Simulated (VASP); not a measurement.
A run of VASP 6.6.1:

POSCAR

```
Al
1.0
    0.0000000000      1.9930568702      1.9930568702
    1.9930568702      0.0000000000      1.9930568702
    1.9930568702      1.9930568702      0.0000000000
Al
1
Direct
    0.0000000000      0.0000000000      0.0000000000
```

Contents of INCAR.step1:

```
SYSTEM = Al
PREC = Accurate
ENCUT = 550
ISMEAR = 0
SIGMA = 0.1
LREAL = .FALSE.
LASPH = .TRUE.
NELM = 120
NBANDS = 8
GGA = PE
ALGO = Normal
EDIFF = 1E-5
LWAVE = .TRUE.
LCHARG = .FALSE.
GGA_COMPAT = .FALSE.
```

The input INCAR.step2:

```
SYSTEM = Al
PREC = Accurate
ENCUT = 550
EDIFF = 1E-6
ISMEAR = 0
SIGMA = 0.1
LREAL = .FALSE.
LASPH = .TRUE.
NELM = 120
ALGO = Normal
ISIF = 2
LWAVE = .FALSE.
LCHARG = .TRUE.
METAGGA = R2SCAN
LMIXTAU = .TRUE.
LUSE_VDW = .TRUE.
IVDW_NL = 2
BPARAM = 11.95
CPARAM = 0.0093
LELF = .TRUE.
LVHAR = .TRUE.
NBANDS = 8
ISTART = 1
GGA_COMPAT = .FALSE.
```

KPOINTS

```
regular mesh
0
G
  18 18 18
  0 0 0
```

Potentials or basis: VASP PAW PBE potentials, release 64 (Al).

Run with:

```console
$ cat potpaw_PBE.64/Al/POTCAR > POTCAR
$ cp INCAR.step1 INCAR
$ mpirun -np 1 vasp_std > vasp.out
$ cp INCAR.step2 INCAR
$ mpirun -np 1 vasp_std > vasp.out
```

Hardware: 1 thread of Intel Xeon 8259CL (shared host).

Estimate the wall time of this run.

Wall time 58 s on 1 thread of Intel Xeon 8259CL (shared host), peak memory 0.22 GiB. Counts: k points 195.
